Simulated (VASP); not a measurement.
Set up this calculation in VASP 6.6.1, as the native input.

| Quantity | Value |
| --- | --- |
| Task | band structure |
| Functional | PBEsol |
| Potentials or basis | VASP PAW PBE potentials, release 64 (K_sv, S) |
| Cutoff | 420 eV |
| k mesh | 4 × 4 × 4 |
| Occupations | gaussian, width 0.03 eV |
| Spin | no spin polarisation |
| Tolerance level | tight |
| Purpose | bands |
| Route | fixed density (ICHARG 11) |
| Further INCAR settings | PREC = Normal; ALGO = Normal; EDIFF = 1e-05; NBANDS = 35 |

Crystal: K2S.

```
CELL_PARAMETERS angstrom
0.00000 3.70694 3.70694
3.70694 0.00000 3.70694
3.70694 3.70694 0.00000
ATOMIC_POSITIONS crystal
K 0.25000 0.25000 0.25000
K 0.75000 0.75000 0.75000
S 0.00000 0.00000 0.00000
```

These files were run (other wordings do the same):

POSCAR

```
K2S
1.0
    0.0000000000      3.7069394613      3.7069394613
    3.7069394613      0.0000000000      3.7069394613
    3.7069394613      3.7069394613      0.0000000000
K S
2 1
Direct
    0.2500000000      0.2500000000      0.2500000000
    0.7500000000      0.7500000000      0.7500000000
    0.0000000000      0.0000000000      0.0000000000
```

INCAR.step1

```
SYSTEM = K2S
GGA      = PS             ! functional
ISMEAR   = 0              ! smearing method
SIGMA    = 0.03           ! smearing width, eV
LWAVE    = .FALSE.        ! write WAVECAR
LCHARG   = .TRUE.         ! write CHGCAR
NBANDS   = 35             ! bands
PREC     = Normal         ! precision mode
LASPH    = .TRUE.         ! aspherical terms in the spheres
LREAL    = .FALSE.        ! projectors in reciprocal space
ALGO     = Normal         ! electronic algorithm
EDIFF    = 1E-5           ! SCF threshold, eV
NELM     = 120            ! most SCF steps
GGA_COMPAT= .FALSE.      
ENCUT    = 420            ! plane-wave cutoff, eV
EFERMI   = MIDGAP
```

KPOINTS.step1

```
Automatic mesh
0
Gamma
  4 4 4
  0 0 0
```

INCAR.step2

```
SYSTEM = K2S
GGA      = PS             ! functional
ISMEAR   = 0              ! smearing method
SIGMA    = 0.03           ! smearing width, eV
LWAVE    = .FALSE.        ! write WAVECAR
LCHARG   = .FALSE.        ! write CHGCAR
NBANDS   = 35             ! bands
PREC     = Normal         ! precision mode
LASPH    = .TRUE.         ! aspherical terms in the spheres
LREAL    = .FALSE.        ! projectors in reciprocal space
ALGO     = Normal         ! electronic algorithm
EDIFF    = 1E-5           ! SCF threshold, eV
NELM     = 120            ! most SCF steps
GGA_COMPAT= .FALSE.      
ENCUT    = 420            ! plane-wave cutoff, eV
EFERMI   = MIDGAP       
ICHARG   = 11             ! starting density
```

KPOINTS.step2

```
path GXWKGLUWLK,UX
5
line-mode
reciprocal
 0.0000000000  0.0000000000  0.0000000000  G
 0.5000000000  0.0000000000  0.5000000000  X

 0.5000000000  0.0000000000  0.5000000000  X
 0.5000000000  0.2500000000  0.7500000000  W

 0.5000000000  0.2500000000  0.7500000000  W
 0.3750000000  0.3750000000  0.7500000000  K

 0.3750000000  0.3750000000  0.7500000000  K
 0.0000000000  0.0000000000  0.0000000000  G

 0.0000000000  0.0000000000  0.0000000000  G
 0.5000000000  0.5000000000  0.5000000000  L

 0.5000000000  0.5000000000  0.5000000000  L
 0.6250000000  0.2500000000  0.6250000000  U

 0.6250000000  0.2500000000  0.6250000000  U
 0.5000000000  0.2500000000  0.7500000000  W

 0.5000000000  0.2500000000  0.7500000000  W
 0.5000000000  0.5000000000  0.5000000000  L

 0.5000000000  0.5000000000  0.5000000000  L
 0.3750000000  0.3750000000  0.7500000000  K

 0.6250000000  0.2500000000  0.6250000000  U
 0.5000000000  0.0000000000  0.5000000000  X
```

Potentials or basis: VASP PAW PBE potentials, release 64 (K_sv, S).

Run with:

```console
$ cat potpaw_PBE.64/K_sv/POTCAR potpaw_PBE.64/S/POTCAR > POTCAR
$ cp INCAR.step1 INCAR
$ cp KPOINTS.step1 KPOINTS
$ mpirun -np 1 vasp_std > vasp.out
$ cp INCAR.step2 INCAR
$ cp KPOINTS.step2 KPOINTS
$ mpirun -np 1 vasp_std > vasp.out
```

It gave:

The band gap on the k mesh is 2.27 eV (least direct gap 2.47 eV) and the band gap along the path is 2.27 eV (least direct gap 2.47 eV).

Caveat: the log is that of the step along the path at fixed density, whose energy, stress, charges and moments have no meaning.

Run time: 28 s on 1 thread of AMD EPYC 9R45 96-Core Processor (Zen 5), with other jobs on the host, peak memory 0.18 GiB.
